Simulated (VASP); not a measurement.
Runs of VASP 6.6.1 on SmO3. The structure is that of space group Im-3m (No. 229), or close to it. The cells are those of the table. The cell was built from a structure type or drawn by symmetry, and may not be a known phase.

```csv
task,cell,k mesh,gap on the mesh (eV),pressure (GPa),relaxed volume (Å³/atom)
single point,"a = 4.225 Å, angles 109.5°, 4 atoms",6 × 6 × 6,none,-12.6,-
single point,"a = 4.055 Å, angles 109.5°, 4 atoms",6 × 6 × 6,none,0.8,-
relaxation of cell and atoms,"relaxed from a = 4.225 Å, angles 109.5°, 4 atoms",6 × 6 × 6,none,0.0,(a)
relaxation of cell and atoms,"relaxed from a = 4.055 Å, angles 109.5°, 4 atoms",14 × 14 × 14,none,0.0,12.93
single point,"a = 4.058 Å, angles 109.5°, 4 atoms",14 × 14 × 14,none,0.8,-
```

Alike in all rows: level PBE; potentials or basis VASP PAW PBE potentials, release 64 (Sm_3, O), 4f in core; no spin polarisation; cutoff (eV) 600; smearing gaussian 0.1 eV.

Task: Fill in the values left out.

Result: (a) 12.90.

Caveats: spin-orbit coupling is left out, which moves the levels of the heavy elements; the 4f electrons are frozen in the core, so they carry no moment and show no levels; an odd number of electrons without spin polarisation forces a metal; a magnetic or distorted state may lie lower; the run has no spin polarisation; the cell stands under tension (at least some runs).

A k mesh can miss the band edges, and the runs leave out spin-orbit coupling on Sm.

A gap of «none» marks levels without a gap at the run's occupations.

Wall time of the runs with 4 atoms in the input: PBE single point (3 runs), 11 to 59 s each; PBE cell relaxation (2 runs), 42 s to 1.9 min each. They ran on one MPI rank of AMD EPYC 9R45 (Zen 5). Launch command: `mpirun -np 1 vasp_std > vasp.out`. This isn't a like-for-like benchmark. The hosts were shared with other jobs, which can slow a run.
